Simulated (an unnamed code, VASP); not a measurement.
## K in VASP and in the unnamed code

Contents of INCAR:

```
PREC = Accurate
ENCUT = 520
EDIFF = 1E-7
ISMEAR = 0
SIGMA = 0.1
LREAL = False
LASPH = True
NELM = 60
ALGO = Fast
ISIF = 2
LWAVE = False
LCHARG = False
GGA = PE
NBANDS = 30
```

Contents of KPOINTS:

```
regular mesh
0
Gamma
  6 6 4
```

File POSCAR:

```
K
1.0
    3.6801633700     -5.4376598800     -0.0028724800
    3.6801633700      5.4376598800      0.0028724800
    0.0000000000      0.0043508400      8.1525537900
K
5
Direct
    0.4951556589     -0.0044891261      0.2523735840
    0.0011911390      0.5015687999      0.7495175587
    0.0044891261      0.5048443411      0.2523735840
    0.4984312001     -0.0011911390      0.7495175587
    0.0007328760     -0.0007328760     -0.0037822854
```

Input for the unnamed code:

```yaml
crystal:
  lattice:
    - [3.68016337, -5.43765988, -0.00287248]
    - [3.68016337, 5.43765988, 0.00287248]
    - [0.0, 0.00435084, 8.15255379]
  atoms:
    - { symbol: K, position: [0.4951556589, -0.0044891261, 0.252373584] }
    - { symbol: K, position: [0.001191139, 0.5015687999, 0.7495175587] }
    - { symbol: K, position: [0.0044891261, 0.5048443411, 0.252373584] }
    - { symbol: K, position: [0.4984312001, -0.001191139, 0.7495175587] }
    - { symbol: K, position: [0.000732876, -0.000732876, -0.0037822854] }
basis:
  ecutwfc: 420
kpoints:
  mp_grid: { grid: [6, 6, 4] }
hamiltonian:
  xc: pbe
scf:
  occupations: { method: gaussian, width: 0.1 }
output:
  forces: true
  stress: true
  eigenvalues: true
  populations: true
```

Alike in both runs: task single point; functional PBE; k mesh 6 × 6 × 4; occupations gaussian, width 0.1 eV; no spin polarisation.

```csv
,VASP,unnamed code
version,VASP 6.6.1,unnamed code
potentials or method,"VASP PAW PBE potentials, release 64 (K_sv), cutoff 520 eV","scalar-relativistic, plane waves, PAW"
valence electrons in the cell,45,45
```

|  | VASP | unnamed code | unnamed code less VASP |
| --- | --- | --- | --- |
| gap on the k mesh at the Fermi level (eV) | none | none | - |
| pressure (GPa) | 1.7 | 1.7 | +0.01 |
| traceless stress, the component that is largest in VASP (GPa) | 0.92 | 0.92 | -0.002 |
| rms of the force components (eV/Å) | 0.135 | 0.135 | +0.0001 |

Atom by atom the forces differ by 0.000 eV/Å (rms over components). A gap of «none» marks a metal or a gap that the smearing closes. The functional is the same, so the differences come from potentials, cutoffs and numerics.
